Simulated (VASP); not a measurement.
Write the native input for VASP 6.6.1 that does the following.

```yaml
Task: single point
Functional: PBE
Potentials_or_basis: VASP PAW PBE potentials, release 64 (Nb_sv, C)
Cutoff: 520 eV
k_mesh: 6 × 6 × 2
Occupations: gaussian, width 0.1 eV
Spin: no spin polarisation
Dipole_correction: no
Further_INCAR_settings: ALGO = Normal; EDIFF = 1e-06; NBANDS = 30
```

The structure of NbC2 lies in POSCAR:

```
NbC2
1.0
    2.7326104000      0.0000000000      0.0000000000
   -1.3663052000      2.3665100300      0.0000000000
    0.0000000000      0.0000000000     10.6269144000
Nb C
2 4
Direct
    0.3333333300      0.6666666700      0.2500000000
    0.6666666700      0.3333333300      0.7500000000
    0.3333333300      0.6666666700      0.6230000300
    0.6666666700      0.3333333300      0.1230000300
    0.3333333300      0.6666666700      0.8769999700
    0.6666666700      0.3333333300      0.3769999700
```

The cell was generated, and may not be a known phase.

The input as run:

INCAR

```
  PREC = Accurate
  ENCUT = 520
  EDIFF = 1E-6
  ISMEAR = 0
  SIGMA = 0.1
  LREAL = False
  LASPH = True
  NELM = 80
  ALGO = Normal
  ISIF = 2
  LWAVE = False
  LCHARG = True
  GGA = PE
  LELF = True
  LVHAR = True
  NBANDS = 30
```

KPOINTS

```
Automatic mesh
0
Gamma
  6 6 2
```

Potentials or basis: VASP PAW PBE potentials, release 64 (Nb_sv, C).

Command:

```sh
$ cat potpaw_PBE.64/Nb_sv/POTCAR potpaw_PBE.64/C/POTCAR > POTCAR
$ mpirun -np 1 vasp_std > vasp.out
```

Results of the run:

```json
{
 "Pressure": "45.7 GPa",
 "Largest force": "0.732 eV/Å",
 "Band gap on the k mesh": "zero (bands 21 and 22 overlap by 1.48 eV)"
}
```

Caveat: the k points lie up to 0.44 Å⁻¹ apart, too coarse for converged energies and pressures of a metal.

It took 15 s on 1 thread of Intel(R) Xeon(R) 6975P-C (Granite Rapids), on a shared host, peak memory 0.18 GiB.
